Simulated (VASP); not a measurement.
# Zn12PS11 (a cell with a defect) in VASP: relaxation of the atoms with PBE

Aim: the relaxation of the atoms of Zn12PS11 (a cell with a defect) with PBE.

Program: VASP 6.6.1. These are calculated values, not measurements. Logs are shortened: lines on timing, memory, paths and dates and some standing lists are left out, and cuts for length are marked.

## (1) The cell of the first run

The cell holds a defect, 24 atoms: a = 6.621 Å, b = 6.621 Å, c = 12.520 Å, α = 90.00°, β = 90.00°, γ = 120.00°.

## (2) Relaxation of the atoms, PBE

Input file INCAR:

```
SYSTEM = Zn12PS11
PREC = Accurate ; ENCUT = 520
EDIFF = 1E-6 ; ISMEAR = -1
SIGMA = 0.01 ; LREAL = Auto
LASPH = .True. ; NELM = 80
ALGO = Normal ; ISIF = 2
LWAVE = .False. ; LCHARG = .False.
GGA = PE ; IBRION = 2
NSW = 60 ; EDIFFG = -0.03
NELECT = 216.0 ; LUSENCCL = .False.
```

Input file KPOINTS:

```
regular mesh
0
Gamma
  3 3 2
  0 0 0
```

Input file POSCAR:

```
Zn12PS11
1.0
    5.7340500000      3.3105553110      0.0000000000
   -5.7340500000      3.3105553110      0.0000000000
    0.0000000000      0.0000000000     12.5200000000
Zn P S
12 1 11
Direct
    0.0000000000      0.0000000000      0.0000000000
    0.3333333333      0.6666666667      0.0000000000
    0.6666666667      0.3333333333      0.0000000000
    0.0000000000      0.0000000000      0.5000000000
    0.3333333333      0.6666666667      0.5000000000
    0.6666666667      0.3333333333      0.5000000000
    0.3333333333      0.3333333334      0.2500000000
    0.6666666667      0.0000000000      0.2500000000
    0.0000000000      0.6666666667      0.2500000000
    0.3333333333      1.0000000000      0.7500000000
    0.6666666667      0.6666666666      0.7500000000
    0.0000000000      0.3333333333      0.7500000000
    0.0000000000      0.0000000000      0.1875000000
    0.3333333333      0.6666666667      0.1875000000
    0.6666666667      0.3333333333      0.1875000000
    0.0000000000      0.0000000000      0.6875000000
    0.3333333333      0.6666666667      0.6875000000
    0.6666666667      0.3333333333      0.6875000000
    0.3333333333      0.3333333334      0.4375000000
    0.6666666667      0.0000000000      0.4375000000
    0.0000000000      0.6666666667      0.4375000000
    0.3333333333      1.0000000000      0.9375000000
    0.6666666667      0.6666666666      0.9375000000
    0.0000000000      0.3333333333      0.9375000000
```

Potentials or basis: VASP PAW PBE potentials, release 64 (Zn, P, S).

Started as:

```console
$ cat potpaw_PBE.64/Zn/POTCAR potpaw_PBE.64/P/POTCAR potpaw_PBE.64/S/POTCAR > POTCAR
$ mpirun -np 1 vasp_std > vasp.out
```

OUTCAR:

```text
SYSTEM = Zn12PS11
   PREC = Accurate
   ENCUT = 520
   EDIFF = 1E-6
   ISMEAR = -1
   LREAL = Auto
   LASPH = .True.
   NELM = 80
   ISIF = 2
   GGA = PE
   IBRION = 2
   NSW = 60
   EDIFFG = -0.03
   NELECT = 216.0

 ion  position               nearest neighbor table
   1  0.000  0.000  0.000-  22 2.34  24 2.34  23 2.34  13 2.35
   2  0.333  0.667  0.000-  22 2.34  24 2.34  23 2.34  14 2.35
   3  0.667  0.333  0.000-  24 2.34  23 2.34  22 2.34  15 2.35
   4  0.000  0.000  0.500-  20 2.34  21 2.34  19 2.34  16 2.35
   5  0.333  0.667  0.500-  21 2.34  19 2.34  20 2.34  17 2.35
   6  0.667  0.333  0.500-  20 2.34  21 2.34  19 2.34  18 2.35
[... 16 lines left out ...]
  23  0.667  0.667  0.938-   3 2.34   1 2.34   2 2.34  11 2.35
  24  0.000  0.333  0.938-   1 2.34   3 2.34   2 2.34  12 2.35

  LATTYP: Found a hexagonal cell.
 ALAT       =     6.6211106221
 C/A-ratio  =     1.8909214352

  Lattice vectors:

 A1 = (   5.7340500000,   3.3105553110,   0.0000000000)
 A2 = (  -5.7340500000,   3.3105553110,   0.0000000000)
 A3 = (   0.0000000000,   0.0000000000,  12.5200000000)

Analysis of symmetry for initial positions (statically):
=====================================================================
 Subroutine PRICEL returns:
 Original cell was already a primitive cell.

 Routine SETGRP: Setting up the symmetry group for a
 hexagonal supercell.

 Subroutine GETGRP returns: Found  6 space group operations
 (whereof  6 operations were pure point group operations)
 out of a pool of 24 trial point group operations.

The static configuration has the point symmetry C_3v.

Analysis of symmetry for dynamics (positions and initial velocities):
=====================================================================
 Subroutine PRICEL returns:
 Original cell was already a primitive cell.

 Routine SETGRP: Setting up the symmetry group for a
 hexagonal supercell.

 Subroutine GETGRP returns: Found  6 space group operations
 (whereof  6 operations were pure point group operations)
 out of a pool of 24 trial point group operations.

The dynamic configuration has the point symmetry C_3v.

 Subroutine INISYM returns: Found  6 space group operations
 (whereof  6 operations are pure point group operations),
 and found     1 'primitive' translations
[... 122 lines left out ...]
   EDIFFG = -.3E-01   stopping-criterion for IOM
   NSW    =     60    number of steps for IOM
   IBRION =      2    ionic relax: 0-MD 1-quasi-New 2-CG
   NFREE  =      1    steps in history (QN), initial steepest desc. (CG)
   ISIF   =      2    stress and relaxation
   ISYM   =      2    0-nonsym 1-usesym 2-fastsym
   POTIM  = 0.5000    time-step for ionic-motion
   TEBEG  =    0.0;   TEEND  =   0.0 temperature during run
   PSTRESS=    0.0 pullay stress
   NELECT =     216.0000    total number of electrons
   NUPDOWN=      -1.0000    fix difference up-down
   EMIN   =  10.00;   EMAX   =-10.00  energy-range for DOS
   EFERMI =   0.00;   METHOD = LEGACY
   ISMEAR =    -1;   SIGMA  =   0.01  broadening in eV -4-tet -1-fermi 0-gaus
   EFERMI_NEDOS =   21; number of points for ismear=-14 and -15
   IALGO  =     38    algorithm
   IMIX   =      4    mixing-type and parameters
     AMIX     =   0.40;   BMIX     =  1.00
     AMIX_MAG =   1.60;   BMIX_MAG =  1.00
  volume/ion in A,a.u.               =      19.81       133.65
  Fermi-wavevector in a.u.,A,eV,Ry     =   1.258618  2.378443 21.553244  1.584119
  Thomas-Fermi vector in A             =   2.392218
   LORBIT       =      0    0 simple, 1 ext, 2 COOP (PROOUT), +10 PAW based schemes
   GGA     = PE    functional components
   LHFCALC =     F    Hartree Fock is set to
   AEXX    =    0.0000 exact exchange contribution
   IVDW    =     0    specifies the selected vdW correction
   LEPSILON=     F    determine dielectric tensor
   LRPA    =     F    only Hartree local field effects (RPA)
 conjugate gradient relaxation of ions
 non-spin polarized calculation
  energy-cutoff  :      520.00
  volume of cell :      475.33
 maximum number of plane-waves:     12850
 NGX is ok and might be reduce to    50

--------------------------------------- Ionic step        1  -------------------------------------------

 number of electron     215.9999945 magnetization

 Free energy of the ion-electron system (eV)
  ---------------------------------------------------
  ext. energy  EPLUGINS =         0.00000000
  ---------------------------------------------------
  free energy    TOTEN  =       -78.47542409 eV

  energy without entropy =      -78.47542409  energy(sigma->0) =      -78.47542409

------------------------ aborting loop because EDIFF is reached ----------------------------------------

  FORCE on cell =-STRESS in cart. coord.  units (eV):
  Direction    XX          YY          ZZ          XY          YZ          ZX
  --------------------------------------------------------------------------------------
  -------------------------------------------------------------------------------------
  Total       13.9082304     13.9082304     13.0067114      0.0000000      0.0000000      0.0000000
  in kB       46.8798066     46.8798066     43.8410996      0.0000000      0.0000000      0.0000000
  external PRESSURE =      45.8669042 kB  Pullay stress =       0.0000000 kB
[... 393 lines left out ...]
--------------------------------------- Ionic step        8  -------------------------------------------

 number of electron     215.9999995 magnetization

 Free energy of the ion-electron system (eV)
  ---------------------------------------------------
  ext. energy  EPLUGINS =         0.00000000
  ---------------------------------------------------
  free energy    TOTEN  =       -78.65836645 eV

  energy without entropy =      -78.65836645  energy(sigma->0) =      -78.65836645

 E-fermi :   3.0570     XC(G=0):  -9.6596

 val. band max:        2.8032391966   @ k =   0.0000   0.0000   0.0000
 cond. band min:       4.2792561861   @ k =   0.0000   0.0000   0.0000
 fundamental gap:      1.4760169895
 Fermi energy:         3.0570176265

 k-point     1 :       0.0000    0.0000    0.0000
  band No.  band energies     occupation
      1     -11.1235      2.00000
      2     -10.6537      2.00000
      3     -10.5361      2.00000
      4     -10.1526      2.00000
      5     -10.1246      2.00000
      6     -10.0193      2.00000
[... 727 lines left out ...]
    119       6.4826      0.00000
    120       6.7171      0.00000
 [bands above 120 left out]

------------------------ aborting loop because EDIFF is reached ----------------------------------------

  FORCE on cell =-STRESS in cart. coord.  units (eV):
  Direction    XX          YY          ZZ          XY          YZ          ZX
  --------------------------------------------------------------------------------------
  -------------------------------------------------------------------------------------
  Total       14.1585422     14.1585422     13.8505255      0.0000000      0.0000000      0.0000000
  in kB       47.7235206     47.7235206     46.6853032      0.0000000      0.0000000      0.0000000
  external PRESSURE =      47.3774481 kB  Pullay stress =       0.0000000 kB
[... 39 lines left out ...]
  FREE ENERGIE OF THE ION-ELECTRON SYSTEM (eV)
  ---------------------------------------------------
  free  energy   TOTEN  =       -78.6583664538 eV

  energy  without entropy=      -78.6583664538  energy(sigma->0) =      -78.65836645

 reached required accuracy - stopping structural energy minimisation
```

OSZICAR:

```text
N       E                     dE             d eps       ncg     rms          rms(c)
DAV:   1     0.212207909630E+04    0.21221E+04   -0.95052E+04  1548   0.202E+03
[... 81 lines left out ...]
DAV:   1    -0.786579759989E+02   -0.23382E-03   -0.36937E-01  1550   0.177E+00    0.137E-01
DAV:   2    -0.786583900874E+02   -0.41409E-03   -0.48629E-03  1743   0.224E-01    0.667E-02
DAV:   3    -0.786583808337E+02    0.92537E-05   -0.20589E-04  1784   0.684E-02    0.518E-02
DAV:   4    -0.786583693606E+02    0.11473E-04   -0.31367E-05  2032   0.870E-02    0.303E-02
DAV:   5    -0.786583664804E+02    0.28802E-05   -0.21433E-05  2088   0.264E-02    0.132E-02
DAV:   6    -0.786583666672E+02   -0.18687E-06   -0.11157E-05  1896   0.177E-02    0.101E-02
DAV:   7    -0.786583664538E+02    0.21343E-06   -0.26883E-06  1240   0.843E-03
   8 F= -.78658366E+02 E0= -.78658366E+02  d E =-.624263E-03
```

CONTCAR:

```text
Zn12PS11
    1.000000000000000
     5.7340499999999999    3.3105553109999999    0.0000000000000000
    -5.7340499999999999    3.3105553109999999    0.0000000000000000
     0.0000000000000000    0.0000000000000000   12.5199999999999996
  Zn              P               S
    12     1    11
Direct
     1.0000000000000000    0.0000000000000000    0.0072576248335965
     0.3333333332999970    0.6666666667000030    0.0030681290025385
     0.6666666667000030    0.3333333332999970    0.0030681290025385
     1.0000000000000000    0.0000000000000000    0.4974591539455750
     0.3333333332999970    0.6666666667000030    0.4994829391880782
     0.6666666667000030    0.3333333332999970    0.4994829391880782
[... 16 lines left out ...]
     0.6657117403748051    0.6657117402748033    0.9361699337427817
     0.0000000000000000    0.3342882596251949    0.9361699337427817

  0.00000000E+00  0.00000000E+00  0.00000000E+00
  0.00000000E+00  0.00000000E+00  0.00000000E+00
  0.00000000E+00  0.00000000E+00  0.00000000E+00
  0.00000000E+00  0.00000000E+00  0.00000000E+00
  0.00000000E+00  0.00000000E+00  0.00000000E+00
  0.00000000E+00  0.00000000E+00  0.00000000E+00
[... 16 lines left out ...]
  0.00000000E+00  0.00000000E+00  0.00000000E+00
  0.00000000E+00  0.00000000E+00  0.00000000E+00
```

Wall time 13 min (1 × NVIDIA H100 80GB with 1 thread of AMD EPYC 7R13 (Zen 3), shared host); peak memory 1.7 GiB.

Results:

```yaml
Free_energy: -78.6584 eV
Energy_gained_by_relaxing: 7.6 meV/atom
Ionic_steps: 8
Largest_force_after_relaxing: 0.026 eV/Å
```

Forces in eV/Å, atoms in the order of the input:
```
Zn   0.000  0.000  0.014
Zn   0.000  0.000  0.001
Zn   0.000  0.000  0.001
Zn   0.000  0.000 -0.026
Zn   0.000  0.000 -0.005
Zn   0.000  0.000 -0.005
Zn   0.000 -0.004  0.000
Zn   0.003  0.002  0.000
Zn  -0.003  0.002  0.000
Zn  -0.005 -0.003  0.005
Zn   0.000  0.006  0.005
Zn   0.005 -0.003  0.005
P    0.000  0.000 -0.009
S    0.000  0.000 -0.012
S    0.000  0.000 -0.012
S    0.000  0.000 -0.022
S    0.000  0.000 -0.005
S    0.000  0.000 -0.005
S    0.000  0.007  0.009
S   -0.006 -0.003  0.009
S    0.006 -0.003  0.009
S    0.011  0.006  0.014
S    0.000 -0.013  0.014
S   -0.011  0.006  0.014
```

Step by step:
```csv
step,energy change (eV),largest force (eV/Å),pressure (GPa)
1,0.0000,0.9739,4.59
2,-0.1485,0.4167,4.67
3,-0.1692,0.1511,4.75
4,-0.1784,0.0769,4.75
5,-0.1800,0.0534,4.75
6,-0.1815,0.0451,4.75
7,-0.1823,0.0674,4.74
8,-0.1829,0.0256,4.74
```

Final structure:
```
Zn P S
1.0
     5.73405    3.31056    0.00000
    -5.73405    3.31056    0.00000
     0.00000    0.00000   12.52000
Zn P S
12 1 11
Direct
  0.00000 0.00000 0.00726
  0.33333 0.66667 0.00307
  0.66667 0.33333 0.00307
  0.00000 0.00000 0.49746
  0.33333 0.66667 0.49948
  0.66667 0.33333 0.49948
  0.32585 0.32585 0.24557
  0.67415 0.00000 0.24557
  0.00000 0.67415 0.24557
  0.33387 0.00000 0.75104
  0.66613 0.66613 0.75104
  0.00000 0.33387 0.75104
  0.00000 0.00000 0.18876
  0.33333 0.66667 0.18859
  0.66667 0.33333 0.18859
  0.00000 0.00000 0.68663
  0.33333 0.66667 0.68707
  0.66667 0.33333 0.68707
  0.33543 0.33543 0.43838
  0.66457 0.00000 0.43838
  0.00000 0.66457 0.43838
  0.33429 0.00000 0.93617
  0.66571 0.66571 0.93617
  0.00000 0.33429 0.93617
```

Caveat: the cell carries a net charge on a neutralising background, which shifts energy and pressure; the cell is charged against a uniform background, so pressure and absolute levels hang on convention.
